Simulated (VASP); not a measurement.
# GaP (F-43m) in VASP: single point with PBE

Aim: the single point of GaP with PBE.

Program: VASP 6.6.1. These are calculated values, not measurements. Logs are shortened: lines on timing, memory, paths and dates and some standing lists are left out, and cuts for length are marked.

## (1) The cell of the first run

It takes space group F-43m (No. 216, cubic). The conventional cell has a = 5.452 Å, b = 5.452 Å, c = 5.452 Å, α = 90.00°, β = 90.00°, γ = 90.00°. Ga (site symmetry -43m) has 4 P at 2.36 Å within 3.1 Å. P (site symmetry -43m) has 4 Ga at 2.36 Å within 3.1 Å.

## (2) Single point, PBE

POSCAR reads:

```
GaP
1.0
    0.0000000000      2.7258120000      2.7258120000
    2.7258120000      0.0000000000      2.7258120000
    2.7258120000      2.7258120000      0.0000000000
Ga P
1 1
Direct
    0.0000000000      0.0000000000      0.0000000000
    0.2500000000      0.2500000000      0.2500000000
```

INCAR.step1 reads:

```
SYSTEM = GaP
ALGO = Normal ; EDIFF = 1E-6
ENCUT = 400 ; GGA = PE
GGA_COMPAT = .False. ; ISIF = 2
ISMEAR = 0 ; LASPH = .True.
LCHARG = .True. ; LORBIT = 11
LREAL = .False. ; LWAVE = .False.
NBANDS = 16 ; NEDOS = 2001
NELM = 120 ; PREC = Accurate
SIGMA = 0.01
```

KPOINTS.step1 reads:

```
k-points
0
Gamma
  7 7 7
  0 0 0
```

INCAR.step2 reads:

```
SYSTEM = GaP
ALGO = Normal ; EDIFF = 1E-6
ENCUT = 400 ; GGA = PE
GGA_COMPAT = .False. ; ICHARG = 11
ISIF = 2 ; ISMEAR = -5
LASPH = .True. ; LCHARG = .False.
LORBIT = 10 ; LREAL = .False.
LWAVE = .False. ; NBANDS = 16
NEDOS = 1001 ; NELM = 120
PREC = Accurate ; SIGMA = 0.01
```

KPOINTS.step2 reads:

```
k-points
0
Gamma
  11 11 11
  0 0 0
```

Potentials or basis: VASP PAW PBE potentials, release 64 (Ga_d, P).

Run with:

```sh
$ cat potpaw_PBE.64/Ga_d/POTCAR potpaw_PBE.64/P/POTCAR > POTCAR
$ cp INCAR.step1 INCAR
$ cp KPOINTS.step1 KPOINTS
$ mpirun -np 1 vasp_std > vasp.out
$ cp INCAR.step2 INCAR
$ cp KPOINTS.step2 KPOINTS
$ mpirun -np 1 vasp_std > vasp.out
```

OUTCAR:

```text
SYSTEM = GaP
   EDIFF = 1E-6
   ENCUT = 400
   GGA = PE
   ICHARG = 11
   ISIF = 2
   ISMEAR = -5
   LASPH = .True.
   LORBIT = 10
   LREAL = .False.
   NELM = 120
   PREC = Accurate

 ion  position               nearest neighbor table
   1  0.000  0.000  0.000-   2 2.36   2 2.36   2 2.36   2 2.36
   2  0.250  0.250  0.250-   1 2.36   1 2.36   1 2.36   1 2.36

  LATTYP: Found a face centered cubic cell.
 ALAT       =     5.4516240000

  Lattice vectors:

 A1 = (   0.0000000000,   2.7258120000,   2.7258120000)
 A2 = (   2.7258120000,   0.0000000000,   2.7258120000)
 A3 = (   2.7258120000,   2.7258120000,   0.0000000000)

Analysis of symmetry for initial positions (statically):
=====================================================================
 Subroutine PRICEL returns:
 Original cell was already a primitive cell.

 Routine SETGRP: Setting up the symmetry group for a
 face centered cubic supercell.

 Subroutine GETGRP returns: Found 24 space group operations
 (whereof 24 operations were pure point group operations)
 out of a pool of 48 trial point group operations.

The static configuration has the point symmetry T_d .

Analysis of symmetry for dynamics (positions and initial velocities):
=====================================================================
 Subroutine PRICEL returns:
 Original cell was already a primitive cell.

 Routine SETGRP: Setting up the symmetry group for a
 face centered cubic supercell.

 Subroutine GETGRP returns: Found 24 space group operations
 (whereof 24 operations were pure point group operations)
 out of a pool of 48 trial point group operations.

The dynamic configuration has the point symmetry T_d .

 Subroutine INISYM returns: Found 24 space group operations
 (whereof 24 operations are pure point group operations),
 and found     1 'primitive' translations

----------------------------------------------------------------------------------------

                                     Primitive cell

  volume of cell :      40.5058

  direct lattice vectors                    reciprocal lattice vectors
     0.000000000  2.725812000  2.725812000    -0.183431579  0.183431579  0.183431579
     2.725812000  0.000000000  2.725812000     0.183431579 -0.183431579  0.183431579
     2.725812000  2.725812000  0.000000000     0.183431579  0.183431579 -0.183431579

  length of vectors
     3.854880299  3.854880299  3.854880299     0.317712815  0.317712815  0.317712815

  position of ions in fractional coordinates (direct lattice)
     0.000000000  0.000000000  0.000000000
     0.250000000  0.250000000  0.250000000

  ion indices of the primitive-cell ions
[... 81 lines left out ...]
   IBRION =     -1    ionic relax: 0-MD 1-quasi-New 2-CG
   NFREE  =      0    steps in history (QN), initial steepest desc. (CG)
   ISIF   =      2    stress and relaxation
   ISYM   =      2    0-nonsym 1-usesym 2-fastsym
   POTIM  = 0.5000    time-step for ionic-motion
   TEBEG  =    0.0;   TEEND  =   0.0 temperature during run
   PSTRESS=    0.0 pullay stress
   NELECT =      18.0000    total number of electrons
   NUPDOWN=      -1.0000    fix difference up-down
   EMIN   =  10.00;   EMAX   =-10.00  energy-range for DOS
   EFERMI =   0.00;   METHOD = LEGACY
   ISMEAR =    -5;   SIGMA  =   0.01  broadening in eV -4-tet -1-fermi 0-gaus
   EFERMI_NEDOS =   21; number of points for ismear=-14 and -15
   IALGO  =     38    algorithm
   IMIX   =      4    mixing-type and parameters
     AMIX     =   0.40;   BMIX     =  1.00
     AMIX_MAG =   1.60;   BMIX_MAG =  1.00
  volume/ion in A,a.u.               =      20.25       136.67
  Fermi-wavevector in a.u.,A,eV,Ry     =   1.249280  2.360797 21.234618  1.560700
  Thomas-Fermi vector in A             =   2.383328
   LORBIT       =     10    0 simple, 1 ext, 2 COOP (PROOUT), +10 PAW based schemes
   GGA     = PE    functional components
   LHFCALC =     F    Hartree Fock is set to
   AEXX    =    0.0000 exact exchange contribution
   IVDW    =     0    specifies the selected vdW correction
   LEPSILON=     F    determine dielectric tensor
   LRPA    =     F    only Hartree local field effects (RPA)
 non-spin polarized calculation
 Fermi weights with tetrahedron method with Bloechl corrections
  energy-cutoff  :      400.00
  volume of cell :       40.51
 maximum number of plane-waves:       751
 NGX is ok and might be reduce to    28

 number of electron      18.0000016 magnetization

 Free energy of the ion-electron system (eV)
  ---------------------------------------------------
  ext. energy  EPLUGINS =         0.00000000
  ---------------------------------------------------
  free energy    TOTEN  =        -9.11624560 eV

  energy without entropy =       -9.11624560  energy(sigma->0) =       -9.11624560

 E-fermi :   4.6705     XC(G=0):  -9.8291

 val. band max:        4.6481808735   @ k =   0.0000   0.0000   0.0000
 cond. band min:       6.2530784231   @ k =   0.4545   0.4545   0.0000
 fundamental gap:      1.6048975496
 Fermi energy:         4.6705112084

 k-point     1 :       0.0000    0.0000    0.0000
  band No.  band energies     occupation
      1      -9.9031      2.00000
      2      -9.9031      2.00000
      3      -9.9031      2.00000
      4      -9.8023      2.00000
      5      -9.8023      2.00000
      6      -7.8405      2.00000
[... 433 lines left out ...]
      3      -9.8808      2.00000
      4      -9.8062      2.00000
      5      -9.7983      2.00000
      6      -6.7641      2.00000
[... 8 lines left out ...]
     15      15.3597      0.00000
     16      16.5235      0.00000

 [... further k-points ...]
[... 5 lines left out ...]
  --------------------------------------------------------------------------------------
  -------------------------------------------------------------------------------------
  Total        0.4917475      0.4917475      0.4917475      0.0000000     -0.0000000      0.0000000
  in kB       19.4506908     19.4506908     19.4506908      0.0000000     -0.0000000      0.0000000
  external PRESSURE =      19.4506908 kB  Pullay stress =       0.0000000 kB

 VOLUME and BASIS-vectors are now :
 -----------------------------------------------------------------------------
  energy-cutoff  :      400.00
  volume of cell :       40.51
      direct lattice vectors                 reciprocal lattice vectors
     0.000000000  2.725812000  2.725812000    -0.183431579  0.183431579  0.183431579
     2.725812000  0.000000000  2.725812000     0.183431579 -0.183431579  0.183431579
     2.725812000  2.725812000  0.000000000     0.183431579  0.183431579 -0.183431579

 POSITION                                       TOTAL-FORCE (eV/Angst)
 -----------------------------------------------------------------------------------
      0.00000      0.00000      0.00000        -0.000000     -0.000000     -0.000000
      1.36291      1.36291      1.36291         0.000000      0.000000      0.000000
 -----------------------------------------------------------------------------------
    total drift:                                0.000001      0.000001      0.000001

  FREE ENERGIE OF THE ION-ELECTRON SYSTEM (eV)
  ---------------------------------------------------
  free  energy   TOTEN  =        -9.1162455998 eV

  energy  without entropy=       -9.1162455998  energy(sigma->0) =       -9.11624560

 total charge

# of ion       s       p       d       tot
------------------------------------------
    1        0.862   0.849  10.012  11.723
    2        1.021   1.522   0.000   2.544
--------------------------------------------------
tot          1.883   2.371  10.012  14.267
```

Run time: 27 s. Hardware: 1 thread of Intel Xeon 8481C, shared host; peak memory 0.16 GiB.

Results:

| Property | Result |
| --- | --- |
| Valence electrons inside the program's atomic spheres | Ga 11.72; P 2.54 |

Levels at points of the mesh, in eV from the valence-band top:
```csv
k point,band 6,band 7,band 8,band 9,band 10,band 11,band 12,band 13
"(0.00, 0.00, 0.00)",-12.49,0.00,0.00,0.00,1.82,3.89,3.89,3.89
```
